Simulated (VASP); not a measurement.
# AlRu (Pm-3m) in VASP: single point with PBE+D3(BJ)

Aim: the single point of AlRu with PBE+D3(BJ).

Everything below comes from runs of VASP 6.6.1. Logs are shortened: lines on timing, memory, paths and dates and some standing lists are left out, and cuts for length are marked.

## 1. The cell of the first run

The structure is cubic, space group Pm-3m (No. 221). Conventional cell: a = 2.973 Å, b = 2.973 Å, c = 2.973 Å, α = 90.00°, β = 90.00°, γ = 90.00°. Ru (site symmetry m-3m) has 8 Al at 2.57 Å and 6 Ru at 2.97 Å within 3.4 Å. Al (site symmetry m-3m) has 8 Ru at 2.57 Å and 6 Al at 2.97 Å within 3.4 Å.

## 2. Single point, PBE+D3(BJ)

Input file INCAR:

```
ALGO = Normal ; EDIFF = 1E-6
ENCUT = 500 ; GGA = PE
GGA_COMPAT = False ; ISIF = 2
ISMEAR = 0 ; IVDW = 12
LASPH = True ; LCHARG = False
LREAL = False ; LWAVE = False
NBANDS = 16 ; NELM = 120
PREC = Accurate ; SIGMA = 0.1
```

Input file KPOINTS:

```
k-points
0
Gamma
  14 14 14
```

Input file POSCAR:

```
AlRu
1.0
    2.9732536547      0.0000000000      0.0000000000
    0.0000000000      2.9732536547      0.0000000000
    0.0000000000      0.0000000000      2.9732536547
Ru Al
1 1
Direct
    0.0000000000      0.0000000000      0.0000000000
    0.5000000000      0.5000000000      0.5000000000
```

Potentials or basis: VASP PAW PBE potentials, release 64 (Ru_pv, Al).

The run is started by

```sh
cat potpaw_PBE.64/Ru_pv/POTCAR potpaw_PBE.64/Al/POTCAR > POTCAR
mpirun -np 1 vasp_std > vasp.out
```

OUTCAR:

```text
EDIFF = 1E-6
   ENCUT = 500
   GGA = PE
   ISIF = 2
   ISMEAR = 0
   IVDW = 12
   LASPH = True
   LREAL = False
   NELM = 120
   PREC = Accurate
 IVDW          = 12

 ion  position               nearest neighbor table
   1  0.000  0.000  0.000-   2 2.57   2 2.57   2 2.57   2 2.57   2 2.57   2 2.57   2 2.57   2 2.57

   2  0.500  0.500  0.500-   1 2.57   1 2.57   1 2.57   1 2.57   1 2.57   1 2.57   1 2.57   1 2.57

  LATTYP: Found a simple cubic cell.
 ALAT       =     2.9732536547

  Lattice vectors:

 A1 = (   2.9732536547,   0.0000000000,   0.0000000000)
 A2 = (   0.0000000000,   2.9732536547,   0.0000000000)
 A3 = (   0.0000000000,   0.0000000000,   2.9732536547)

Analysis of symmetry for initial positions (statically):
=====================================================================
 Subroutine PRICEL returns:
 Original cell was already a primitive cell.

 Routine SETGRP: Setting up the symmetry group for a
 simple cubic supercell.

 Subroutine GETGRP returns: Found 48 space group operations
 (whereof 48 operations were pure point group operations)
 out of a pool of 48 trial point group operations.

The static configuration has the point symmetry O_h .

Analysis of symmetry for dynamics (positions and initial velocities):
=====================================================================
 Subroutine PRICEL returns:
 Original cell was already a primitive cell.

 Routine SETGRP: Setting up the symmetry group for a
 simple cubic supercell.

 Subroutine GETGRP returns: Found 48 space group operations
 (whereof 48 operations were pure point group operations)
 out of a pool of 48 trial point group operations.

The dynamic configuration has the point symmetry O_h .

 Subroutine INISYM returns: Found 48 space group operations
 (whereof 48 operations are pure point group operations),
 and found     1 'primitive' translations

----------------------------------------------------------------------------------------

                                     Primitive cell

  volume of cell :      26.2843

  direct lattice vectors                    reciprocal lattice vectors
     2.973253655  0.000000000  0.000000000     0.336331883  0.000000000  0.000000000
     0.000000000  2.973253655  0.000000000     0.000000000  0.336331883  0.000000000
     0.000000000  0.000000000  2.973253655     0.000000000  0.000000000  0.336331883

  length of vectors
     2.973253655  2.973253655  2.973253655     0.336331883  0.336331883  0.336331883

  position of ions in fractional coordinates (direct lattice)
     0.000000000  0.000000000  0.000000000
     0.500000000  0.500000000  0.500000000

  ion indices of the primitive-cell ions
   primitive index   ion index
                 1           1
                 2           2

----------------------------------------------------------------------------------------

 KPOINTS: k-points

Automatic generation of k-mesh.
 Grid dimensions read from file:
 generate k-points for:   14   14   14

 Generating k-lattice:

  Cartesian coordinates                     Fractional coordinates (reciprocal lattice)
     0.024023706  0.000000000  0.000000000     0.071428571  0.000000000  0.000000000
     0.000000000  0.024023706  0.000000000     0.000000000  0.071428571  0.000000000
     0.000000000  0.000000000  0.024023706     0.000000000  0.000000000  0.071428571

  Length of vectors
     0.024023706  0.024023706  0.024023706

  Shift w.r.t. Gamma in fractional coordinates (k-lattice)
     0.000000000  0.000000000  0.000000000

 Subroutine IBZKPT returns following result:
 ===========================================

 Found    120 irreducible k-points:

 Following reciprocal coordinates:
            Coordinates               Weight
  0.000000  0.000000  0.000000      1.000000
  0.071429  0.000000  0.000000      6.000000
  0.142857  0.000000  0.000000      6.000000
  0.214286  0.000000  0.000000      6.000000
  0.285714  0.000000  0.000000      6.000000
  0.357143  0.000000  0.000000      6.000000
[... 16 lines left out ...]
  0.285714  0.214286  0.000000     24.000000
  0.357143  0.214286  0.000000     24.000000
 [... further k-points ...]
   k-points           NKPTS =    120   k-points in BZ     NKDIM =    120   number of bands    NBANDS=     16
   number of dos      NEDOS =    301   number of ions     NIONS =      2
   total plane-waves  NPLWV =  13824
   dimension x,y,z NGX =    24 NGY =   24 NGZ =   24
   dimension x,y,z NGXF=    48 NGYF=   48 NGZF=   48
   ions per type =               1   1
   NGX,Y,Z   is equivalent  to a cutoff of  13.42, 13.42, 13.42 a.u.
   NGXF,Y,Z  is equivalent  to a cutoff of  26.84, 26.84, 26.84 a.u.
 SYSTEM =  unknown system
   PREC   = accura    normal or accurate (medium, high low for compatibility)
   ISTART =      0    job   : 0-new  1-cont  2-samecut
   ICHARG =      2    charge: 1-file 2-atom 10-const
   ISPIN  =      1    spin polarized calculation?
   LNONCOLLINEAR =      F non collinear calculations
   LSORBIT =      F    spin-orbit coupling
   LASPH  =      T    aspherical Exc in radial PAW
   ENCUT  =  500.0 eV  36.75 Ry    6.06 a.u.   5.42  5.42  5.42*2*pi/ulx,y,z
   NELM   =    120;   NELMIN=  2; NELMDL= -5     # of ELM steps
   EDIFF  = 0.1E-05   stopping-criterion for ELM
   LREAL  =      F    real-space projection
   EDIFFG = 0.1E-04   stopping-criterion for IOM
   NSW    =      0    number of steps for IOM
   IBRION =     -1    ionic relax: 0-MD 1-quasi-New 2-CG
   NFREE  =      0    steps in history (QN), initial steepest desc. (CG)
   ISIF   =      2    stress and relaxation
   ISYM   =      2    0-nonsym 1-usesym 2-fastsym
   POTIM  = 0.5000    time-step for ionic-motion
   TEBEG  =    0.0;   TEEND  =   0.0 temperature during run
   PSTRESS=    0.0 pullay stress
   NELECT =      17.0000    total number of electrons
   NUPDOWN=      -1.0000    fix difference up-down
   EMIN   =  10.00;   EMAX   =-10.00  energy-range for DOS
   EFERMI =   0.00;   METHOD = LEGACY
   ISMEAR =     0;   SIGMA  =   0.10  broadening in eV -4-tet -1-fermi 0-gaus
   EFERMI_NEDOS =   21; number of points for ismear=-14 and -15
   IALGO  =     38    algorithm
   IMIX   =      4    mixing-type and parameters
     AMIX     =   0.40;   BMIX     =  1.00
     AMIX_MAG =   1.60;   BMIX_MAG =  1.00
  volume/ion in A,a.u.               =      13.14        88.69
  Fermi-wavevector in a.u.,A,eV,Ry     =   1.415769  2.675416 27.271557  2.004403
  Thomas-Fermi vector in A             =   2.537173
   LORBIT       =      0    0 simple, 1 ext, 2 COOP (PROOUT), +10 PAW based schemes
   GGA     = PE    functional components
   LHFCALC =     F    Hartree Fock is set to
   AEXX    =    0.0000 exact exchange contribution
   IVDW    =    12    specifies the selected vdW correction
   LEPSILON=     F    determine dielectric tensor
   LRPA    =     F    only Hartree local field effects (RPA)
 non-spin polarized calculation
 Gauss-broadening in eV      SIGMA  =   0.10
  energy-cutoff  :      500.00
  volume of cell :       26.28
 maximum number of plane-waves:       691
 NGX is ok and might be reduce to    24

 number of electron      16.9999996 magnetization

 Free energy of the ion-electron system (eV)
  ---------------------------------------------------
  ext. energy  EPLUGINS =         0.00000000
  ---------------------------------------------------
  free energy    TOTEN  =       -14.24105245 eV

  energy without entropy =      -14.23162360  energy(sigma->0) =      -14.23633802

 E-fermi :  10.9773     XC(G=0): -12.6610

 val. band max:       10.9691992026   @ k =   0.5000   0.2857   0.1429
 cond. band min:      10.9792881862   @ k =   0.1429   0.0714   0.0714
 fundamental gap:      0.0100889835
 Fermi energy:        10.9772530480

 k-point     1 :       0.0000    0.0000    0.0000
  band No.  band energies     occupation
      1     -30.7904      2.00000
      2     -30.7904      2.00000
      3     -30.7904      2.00000
      4       1.1962      2.00000
      5       7.3143      2.00000
      6       7.3143      2.00000
[... 8 lines left out ...]
     15      23.1024      0.00000
     16      26.4435      0.00000

 k-point     2 :       0.0714    0.0000    0.0000
  band No.  band energies     occupation
      1     -30.8017      2.00000
      2     -30.7895      2.00000
      3     -30.7895      2.00000
      4       1.2960      2.00000
      5       7.3497      2.00000
      6       7.3506      2.00000
[... 8 lines left out ...]
     15      23.1027      0.00000
     16      26.7508      0.00000

 k-point     3 :       0.1429    0.0000    0.0000
  band No.  band energies     occupation
      1     -30.8331      2.00000
      2     -30.7868      2.00000
      3     -30.7868      2.00000
      4       1.5906      2.00000
      5       7.4313      2.00000
      6       7.4515      2.00000
[... 8 lines left out ...]
     15      23.1774      0.00000
     16      27.7170      0.00000

 k-point     4 :       0.2143    0.0000    0.0000
  band No.  band energies     occupation
      1     -30.8783      2.00000
      2     -30.7830      2.00000
      3     -30.7830      2.00000
      4       2.0661      2.00000
      5       7.4677      2.00000
      6       7.6053      2.00000
[... 8 lines left out ...]
     15      23.7393      0.00000
     16      28.3017      0.00000
[... 324 lines left out ...]
 k-point    22 :       0.2143    0.2143    0.0000
  band No.  band energies     occupation
      1     -30.8720      2.00000
      2     -30.8669      2.00000
      3     -30.7755      2.00000
      4       2.8606      2.00000
      5       7.6028      2.00000
      6       7.9713      2.00000
[... 8 lines left out ...]
     15      25.7039      0.00000
     16      25.9751      0.00000

 k-point    23 :       0.2857    0.2143    0.0000
  band No.  band energies     occupation
      1     -30.9186      2.00000
      2     -30.8642      2.00000
      3     -30.7712      2.00000
      4       3.4243      2.00000
      5       7.4179      2.00000
      6       8.1767      2.00000
[... 8 lines left out ...]
     15      24.8522      0.00000
     16      26.4526      0.00000

 k-point    24 :       0.3571    0.2143    0.0000
  band No.  band energies     occupation
      1     -30.9624      2.00000
      2     -30.8597      2.00000
      3     -30.7673      2.00000
      4       4.0819      2.00000
      5       6.9801      2.00000
      6       8.3721      2.00000
[... 8 lines left out ...]
     15      23.7176      0.00000
     16      25.4954      0.00000

 [... further k-points ...]

------------------------ aborting loop because EDIFF is reached ----------------------------------------

 Edisp (eV)   -1.04992

 E8    (eV) :    -0.4755

  FORCE on cell =-STRESS in cart. coord.  units (eV):
  Direction    XX          YY          ZZ          XY          YZ          ZX
  --------------------------------------------------------------------------------------
  -------------------------------------------------------------------------------------
  Total       0.00651     0.00651     0.00651     0.00000     0.00000    -0.00000
  in kB       0.39691     0.39691     0.39691     0.00000     0.00000    -0.00000
  external pressure =        0.40 kB  Pullay stress =        0.00 kB

 VOLUME and BASIS-vectors are now :
 -----------------------------------------------------------------------------
  energy-cutoff  :      500.00
  volume of cell :       26.28
      direct lattice vectors                 reciprocal lattice vectors
     2.973253655  0.000000000  0.000000000     0.336331883  0.000000000  0.000000000
     0.000000000  2.973253655  0.000000000     0.000000000  0.336331883  0.000000000
     0.000000000  0.000000000  2.973253655     0.000000000  0.000000000  0.336331883

 POSITION                                       TOTAL-FORCE (eV/Angst)
 -----------------------------------------------------------------------------------
      0.00000      0.00000      0.00000         0.000000      0.000000      0.000000
      1.48663      1.48663      1.48663         0.000000      0.000000      0.000000
 -----------------------------------------------------------------------------------
    total drift:                                0.000000      0.000000      0.000000

  FREE ENERGIE OF THE ION-ELECTRON SYSTEM (eV)
  ---------------------------------------------------
  free  energy   TOTEN  =       -15.2909707390 eV

  energy  without entropy=      -15.2815418861  energy(sigma->0) =      -15.28625631
```

Run time: 20 s. Hardware: 1 thread of Intel Xeon 8481C, shared host; peak memory 0.18 GiB.

What came out:

- Free energy: -15.2910 eV
- Pressure: 0.0 GPa
- Band gap on the k mesh: zero (an odd number of electrons rules out a gap without spin polarisation)
- Dispersion energy per atom: -0.525 eV
